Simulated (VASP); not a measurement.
# La2YReF6 (Fm-3m) in VASP: single point with PBE

Aim: the single point of La2YReF6 with PBE.

Everything below comes from runs of VASP 6.6.1. Logs are shortened: lines on timing, memory, paths and dates and some standing lists are left out, and cuts for length are marked.

## 1. The cell of the first run

The structure is cubic, space group Fm-3m (No. 225). The conventional cell has a = 8.511 Å, b = 8.511 Å, c = 8.511 Å, α = 90.00°, β = 90.00°, γ = 90.00°. Re (site symmetry m-3m) has 6 F at 2.13 Å within 2.8 Å. F (site symmetry 4mm) has 1 Re at 2.13 Å and 1 Y at 2.13 Å within 2.8 Å. Y (site symmetry m-3m) has 6 F at 2.13 Å within 2.8 Å. Within 4.0 Å of La (site symmetry -43m) lie 12 F at 3.01 Å and 4 Re at 3.69 Å and 4 Y at 3.69 Å.

## 2. Single point, PBE

Input file POSCAR:

```
La2YReF6
1.0
    0.0000000000      4.2557050000      4.2557050000
    4.2557050000      0.0000000000      4.2557050000
    4.2557050000      4.2557050000      0.0000000000
Re F Y La
1 6 1 2
Direct
    0.0000000000      0.0000000000      0.0000000000
    0.7500000000      0.2500000000      0.2500000000
    0.2500000000      0.7500000000      0.2500000000
    0.2500000000      0.7500000000      0.7500000000
    0.7500000000      0.2500000000      0.7500000000
    0.2500000000      0.2500000000      0.7500000000
    0.7500000000      0.7500000000      0.2500000000
    0.5000000000      0.5000000000      0.5000000000
    0.2500000000      0.2500000000      0.2500000000
    0.7500000000      0.7500000000      0.7500000000
```

Input file INCAR.step1:

```
  PREC = Accurate
  ENCUT = 520
  EDIFF = 1E-6
  ISMEAR = -1
  SIGMA = 0.1095
  LREAL = F
  LASPH = T
  NELM = 80
  ALGO = Normal
  ISIF = 2
  LWAVE = F
  LCHARG = T
  LMAXMIX = 6
  GGA = PE
  NBANDS = 52
```

Input file KPOINTS.step1:

```
regular mesh
0
Gamma
  7 7 7
```

Input file INCAR.step2:

```
  PREC = Accurate
  ENCUT = 520
  EDIFF = 1E-6
  ISMEAR = -5
  SIGMA = 0.1095
  LREAL = F
  LASPH = T
  NELM = 80
  ALGO = Normal
  ISIF = 2
  LWAVE = F
  LCHARG = F
  LMAXMIX = 6
  GGA = PE
  LORBIT = 10
  NBANDS = 52
  NEDOS = 1001
  ICHARG = 11
```

Input file KPOINTS.step2:

```
regular mesh
0
Gamma
  11 11 11
```

Potentials or basis: VASP PAW PBE potentials, release 64 (Re, F, Y_sv, La).

Started as:

```sh
> cat potpaw_PBE.64/Re/POTCAR potpaw_PBE.64/F/POTCAR potpaw_PBE.64/Y_sv/POTCAR potpaw_PBE.64/La/POTCAR > POTCAR
> cp INCAR.step1 INCAR
> cp KPOINTS.step1 KPOINTS
> mpirun -np 1 vasp_std > vasp.out
> cp INCAR.step2 INCAR
> cp KPOINTS.step2 KPOINTS
> mpirun -np 1 vasp_std > vasp.out
```

OUTCAR:

```text
PREC = Accurate
   ENCUT = 520
   EDIFF = 1E-6
   ISMEAR = -5
   LREAL = F
   LASPH = T
   NELM = 80
   ISIF = 2
   GGA = PE
   LORBIT = 10
   ICHARG = 11

 ion  position               nearest neighbor table
   1  0.000  0.000  0.000-   2 2.13   3 2.13   4 2.13   5 2.13   6 2.13   7 2.13
   2  0.750  0.250  0.250-   1 2.13   8 2.13
   3  0.250  0.750  0.250-   1 2.13   8 2.13
   4  0.250  0.750  0.750-   1 2.13   8 2.13
   5  0.750  0.250  0.750-   1 2.13   8 2.13
   6  0.250  0.250  0.750-   1 2.13   8 2.13
   7  0.750  0.750  0.250-   1 2.13   8 2.13
   8  0.500  0.500  0.500-   2 2.13   3 2.13   4 2.13   5 2.13   6 2.13   7 2.13   9 3.69  10 3.69
                             9 3.69   9 3.69   9 3.69  10 3.69  10 3.69  10 3.69
   9  0.250  0.250  0.250-   8 3.69   8 3.69   8 3.69   8 3.69
  10  0.750  0.750  0.750-   8 3.69   8 3.69   8 3.69   8 3.69

  LATTYP: Found a face centered cubic cell.
 ALAT       =     8.5114100000

  Lattice vectors:

 A1 = (   0.0000000000,   4.2557050000,   4.2557050000)
 A2 = (   4.2557050000,   0.0000000000,   4.2557050000)
 A3 = (   4.2557050000,   4.2557050000,   0.0000000000)

Analysis of symmetry for initial positions (statically):
=====================================================================
 Subroutine PRICEL returns:
 Original cell was already a primitive cell.

 Routine SETGRP: Setting up the symmetry group for a
 face centered cubic supercell.

 Subroutine GETGRP returns: Found 48 space group operations
 (whereof 48 operations were pure point group operations)
 out of a pool of 48 trial point group operations.

The static configuration has the point symmetry O_h .

Analysis of symmetry for dynamics (positions and initial velocities):
=====================================================================
 Subroutine PRICEL returns:
 Original cell was already a primitive cell.

 Routine SETGRP: Setting up the symmetry group for a
 face centered cubic supercell.

 Subroutine GETGRP returns: Found 48 space group operations
 (whereof 48 operations were pure point group operations)
 out of a pool of 48 trial point group operations.

The dynamic configuration has the point symmetry O_h .

 Subroutine INISYM returns: Found 48 space group operations
 (whereof 48 operations are pure point group operations),
 and found     1 'primitive' translations

----------------------------------------------------------------------------------------

                                     Primitive cell

  volume of cell :     154.1504

  direct lattice vectors                    reciprocal lattice vectors
     0.000000000  4.255705000  4.255705000    -0.117489347  0.117489347  0.117489347
     4.255705000  0.000000000  4.255705000     0.117489347 -0.117489347  0.117489347
     4.255705000  4.255705000  0.000000000     0.117489347  0.117489347 -0.117489347

  length of vectors
     6.018475728  6.018475728  6.018475728     0.203497518  0.203497518  0.203497518

  position of ions in fractional coordinates (direct lattice)
     0.000000000  0.000000000  0.000000000
     0.750000000  0.250000000  0.250000000
     0.250000000  0.750000000  0.250000000
     0.250000000  0.750000000  0.750000000
     0.750000000  0.250000000  0.750000000
     0.250000000  0.250000000  0.750000000
     0.750000000  0.750000000  0.250000000
     0.500000000  0.500000000  0.500000000
     0.250000000  0.250000000  0.250000000
     0.750000000  0.750000000  0.750000000

  ion indices of the primitive-cell ions
   primitive index   ion index
                 1           1
                 2           2
                 3           3
                 4           4
                 5           5
                 6           6
                 7           7
                 8           8
                 9           9
                10          10

----------------------------------------------------------------------------------------

 KPOINTS: regular mesh

Automatic generation of k-mesh.
 Grid dimensions read from file:
 generate k-points for:   11   11   11

 Generating k-lattice:

  Cartesian coordinates                     Fractional coordinates (reciprocal lattice)
    -0.010680850  0.010680850  0.010680850     0.090909091  0.000000000  0.000000000
     0.010680850 -0.010680850  0.010680850     0.000000000  0.090909091  0.000000000
     0.010680850  0.010680850 -0.010680850     0.000000000  0.000000000  0.090909091

  Length of vectors
     0.018499774  0.018499774  0.018499774

  Shift w.r.t. Gamma in fractional coordinates (k-lattice)
     0.000000000  0.000000000  0.000000000

 TETIRR: Found    201 inequivalent tetrahedra from     7986

 Subroutine IBZKPT returns following result:
 ===========================================

 Found     56 irreducible k-points:

 Following reciprocal coordinates:
            Coordinates               Weight
  0.000000  0.000000  0.000000      1.000000
  0.090909  0.000000  0.000000      8.000000
  0.181818  0.000000  0.000000      8.000000
  0.272727  0.000000  0.000000      8.000000
  0.363636  0.000000  0.000000      8.000000
  0.454545  0.000000  0.000000      8.000000
[... 16 lines left out ...]
 -0.272727  0.181818  0.000000     24.000000
 -0.181818  0.181818  0.000000     12.000000
 [... further k-points ...]
   k-points           NKPTS =     56   k-points in BZ     NKDIM =     56   number of bands    NBANDS=     52
   number of dos      NEDOS =   1001   number of ions     NIONS =     10
   total plane-waves  NPLWV = 110592
   dimension x,y,z NGX =    48 NGY =   48 NGZ =   48
   dimension x,y,z NGXF=    96 NGYF=   96 NGZF=   96
   ions per type =               1   6   1   2
   NGX,Y,Z   is equivalent  to a cutoff of  13.26, 13.26, 13.26 a.u.
   NGXF,Y,Z  is equivalent  to a cutoff of  26.52, 26.52, 26.52 a.u.
 SYSTEM =  unknown system
   PREC   = accura    normal or accurate (medium, high low for compatibility)
   ISTART =      0    job   : 0-new  1-cont  2-samecut
   ICHARG =     11    charge: 1-file 2-atom 10-const
   ISPIN  =      1    spin polarized calculation?
   LNONCOLLINEAR =      F non collinear calculations
   LSORBIT =      F    spin-orbit coupling
   LASPH  =      T    aspherical Exc in radial PAW
   ENCUT  =  520.0 eV  38.22 Ry    6.18 a.u.  11.19 11.19 11.19*2*pi/ulx,y,z
   NELM   =     80;   NELMIN=  2; NELMDL=  0     # of ELM steps
   EDIFF  = 0.1E-05   stopping-criterion for ELM
   LREAL  =      F    real-space projection
   EDIFFG = 0.1E-04   stopping-criterion for IOM
   NSW    =      0    number of steps for IOM
   IBRION =     -1    ionic relax: 0-MD 1-quasi-New 2-CG
   NFREE  =      0    steps in history (QN), initial steepest desc. (CG)
   ISIF   =      2    stress and relaxation
   ISYM   =      2    0-nonsym 1-usesym 2-fastsym
   POTIM  = 0.5000    time-step for ionic-motion
   TEBEG  =    0.0;   TEEND  =   0.0 temperature during run
   PSTRESS=    0.0 pullay stress
   NELECT =      82.0000    total number of electrons
   NUPDOWN=      -1.0000    fix difference up-down
   EMIN   =  10.00;   EMAX   =-10.00  energy-range for DOS
   EFERMI =   0.00;   METHOD = LEGACY
   ISMEAR =    -5;   SIGMA  =   0.11  broadening in eV -4-tet -1-fermi 0-gaus
   EFERMI_NEDOS =   21; number of points for ismear=-14 and -15
   IALGO  =     38    algorithm
   IMIX   =      4    mixing-type and parameters
     AMIX     =   0.40;   BMIX     =  1.00
     AMIX_MAG =   1.60;   BMIX_MAG =  1.00
  volume/ion in A,a.u.               =      15.42       104.03
  Fermi-wavevector in a.u.,A,eV,Ry     =   1.326472  2.506668 23.939815  1.759527
  Thomas-Fermi vector in A             =   2.455856
   LORBIT       =     10    0 simple, 1 ext, 2 COOP (PROOUT), +10 PAW based schemes
   GGA     = PE    functional components
   LHFCALC =     F    Hartree Fock is set to
   AEXX    =    0.0000 exact exchange contribution
   IVDW    =     0    specifies the selected vdW correction
   LEPSILON=     F    determine dielectric tensor
   LRPA    =     F    only Hartree local field effects (RPA)
 non-spin polarized calculation
 Fermi weights with tetrahedron method with Bloechl corrections
  energy-cutoff  :      520.00
  volume of cell :      154.15
 maximum number of plane-waves:      4176
 NGX is ok and might be reduce to    48

 number of electron      82.0000008 magnetization

 Free energy of the ion-electron system (eV)
  ---------------------------------------------------
  ext. energy  EPLUGINS =         0.00000000
  ---------------------------------------------------
  free energy    TOTEN  =       -56.47438376 eV

  energy without entropy =      -56.47438376  energy(sigma->0) =      -56.47438376

 E-fermi :   8.5734     XC(G=0): -10.6611

 val. band max:        8.5744367378   @ k =  -0.4545   0.0909   0.0000
 cond. band min:       8.5698853367   @ k =   0.2727   0.0909   0.0000
 fundamental gap:     -0.0045514011
 Fermi energy:         8.5734034700

 k-point     1 :       0.0000    0.0000    0.0000
  band No.  band energies     occupation
      1     -36.0008      2.00000
      2     -25.6615      2.00000
      3     -25.6020      2.00000
      4     -19.4669      2.00000
      5     -19.4669      2.00000
      6     -19.4669      2.00000
[... 44 lines left out ...]
     51       9.4447      0.00000
     52       9.4539      0.00000
[... 1263 lines left out ...]
     51       9.3821      0.00000
     52       9.4485      0.00000

 [... further k-points ...]

------------------------ aborting loop because EDIFF is reached ----------------------------------------

  FORCE on cell =-STRESS in cart. coord.  units (eV):
  Direction    XX          YY          ZZ          XY          YZ          ZX
  --------------------------------------------------------------------------------------
  -------------------------------------------------------------------------------------
  Total       10.0697715     10.0697715     10.0697715      0.0000000      0.0000000      0.0000000
  in kB      104.6611869    104.6611869    104.6611869      0.0000000      0.0000000      0.0000000
  external PRESSURE =     104.6611869 kB  Pullay stress =       0.0000000 kB

 VOLUME and BASIS-vectors are now :
 -----------------------------------------------------------------------------
  energy-cutoff  :      520.00
  volume of cell :      154.15
      direct lattice vectors                 reciprocal lattice vectors
     0.000000000  4.255705000  4.255705000    -0.117489347  0.117489347  0.117489347
     4.255705000  0.000000000  4.255705000     0.117489347 -0.117489347  0.117489347
     4.255705000  4.255705000  0.000000000     0.117489347  0.117489347 -0.117489347

 POSITION                                       TOTAL-FORCE (eV/Angst)
 -----------------------------------------------------------------------------------
      0.00000      0.00000      0.00000         0.000000      0.000000      0.000000
      2.12785      4.25570      4.25570         0.450384      0.000000      0.000000
      4.25570      2.12785      4.25570         0.000000      0.450384      0.000000
      6.38356      4.25570      4.25570        -0.450384      0.000000      0.000000
      4.25570      6.38356      4.25570         0.000000     -0.450384      0.000000
      4.25570      4.25570      2.12785         0.000000      0.000000      0.450384
      4.25570      4.25570      6.38356         0.000000      0.000000     -0.450384
      4.25570      4.25570      4.25570         0.000000      0.000000      0.000000
      2.12785      2.12785      2.12785         0.000000      0.000000      0.000000
      6.38356      6.38356      6.38356        -0.000000      0.000000      0.000000
 -----------------------------------------------------------------------------------
    total drift:                               -0.000000     -0.000000     -0.000000

  FREE ENERGIE OF THE ION-ELECTRON SYSTEM (eV)
  ---------------------------------------------------
  free  energy   TOTEN  =       -56.4743837626 eV

  energy  without entropy=      -56.4743837626  energy(sigma->0) =      -56.47438376

 total charge

# of ion       s       p       d       f       tot
--------------------------------------------------
    1        0.358   0.330   5.044   0.000   5.731
    2        1.753   4.346   0.000   0.000   6.099
    3        1.753   4.346   0.000   0.000   6.099
    4        1.753   4.346   0.000   0.000   6.099
    5        1.753   4.346   0.000   0.000   6.099
    6        1.753   4.346   0.000   0.000   6.099
    7        1.753   4.346   0.000   0.000   6.099
    8        2.197   6.584   1.226   0.221  10.229
    9        2.004   5.585   0.814   0.169   8.572
   10        2.004   5.585   0.814   0.169   8.572
--------------------------------------------------
tot         17.082  44.157   7.899   0.559  69.698
```

It took 19 min on 1 thread of AMD EPYC 9R14 (Zen 4), shared host; peak memory 0.61 GiB.

Results:

- Valence electrons inside the program's atomic spheres: Re 5.73; F 6.10; Y 10.23; La 8.57

Levels at points of the mesh, in eV from the Fermi level:
```csv
k point,band 38,band 39,band 40,band 41,band 42,band 43,band 44,band 45,band 46,band 47
"(0.00, 0.00, 0.00)",-1.67,-1.67,-1.61,-1.13,-1.13,-0.07,-0.07,-0.07,0.68,0.68
```

Caveat: spin-orbit coupling is left out, which moves the levels of the heavy elements.
